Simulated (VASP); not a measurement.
CoTeH: single point with PBE

Crystal: CoTeH.

```xyz
6
Lattice="3.1625 0.0000 0.0000 -1.5812 2.7388 0.0000 0.0000 0.0000 8.9908" Properties=species:S:1:pos:R:3 pbc="T T T"
Co    0.0000    1.8258    2.2477
Co    1.5812    0.9129    6.7431
Te    0.0000    0.0000    0.0000
Te    0.0000    0.0000    4.4954
H     0.0000    0.0000    2.2477
H     0.0000    0.0000    6.7431
```

```
Program                 : VASP 6.6.1
Task                    : single point
Functional              : PBE
Potentials or basis     : VASP PAW PBE potentials, release 64 (Co, Te, H)
Cutoff                  : 520 eV
k mesh                  : 12 × 12 × 4
Occupations             : gaussian, width 0.1 eV
Spin                    : no spin polarisation
Dipole correction       : no
k mesh for the DOS      : 18 × 18 × 6
Occupations for the DOS : tetrahedron
Further INCAR settings  : ALGO = Normal; EDIFF = 1e-06; NBANDS = 25
```

- Valence electrons inside the program's atomic spheres: Co 8.09; Te 3.30; H 0.53

Levels at points of the mesh, in eV from the Fermi level:
| k point | band 12 | band 13 | band 14 | band 15 | band 16 | band 17 | band 18 | band 19 | band 20 | band 21 |
| --- | --- | --- | --- | --- | --- | --- | --- | --- | --- | --- |
| (0.00, 0.00, 0.00) | -0.92 | -0.83 | -0.83 | -0.13 | 3.39 | 3.39 | 3.51 | 3.51 | 3.74 | 5.94 |
| (0.50, 0.00, 0.00) | -0.99 | -0.80 | -0.45 | -0.36 | -0.19 | 0.01 | 1.04 | 1.07 | 1.48 | 3.02 |
| (0.00, 0.00, 0.50) | -0.86 | -0.86 | -0.86 | 0.93 | 0.93 | 3.45 | 3.45 | 3.45 | 3.45 | 7.22 |
| (0.50, 0.00, 0.50) | -1.37 | -0.59 | -0.59 | -0.37 | -0.37 | 0.79 | 0.79 | 1.38 | 1.38 | 2.27 |

Wall time 110 s on 1 thread of Intel(R) Xeon(R) 6975P-C (Granite Rapids), on a shared host, peak memory 0.39 GiB.

Caveat: spin-orbit coupling is left out, which moves the levels of the heavy elements; the run has no spin polarisation. Spin polarisation is off, so any magnetic state and its effect on volume and gap are missing.
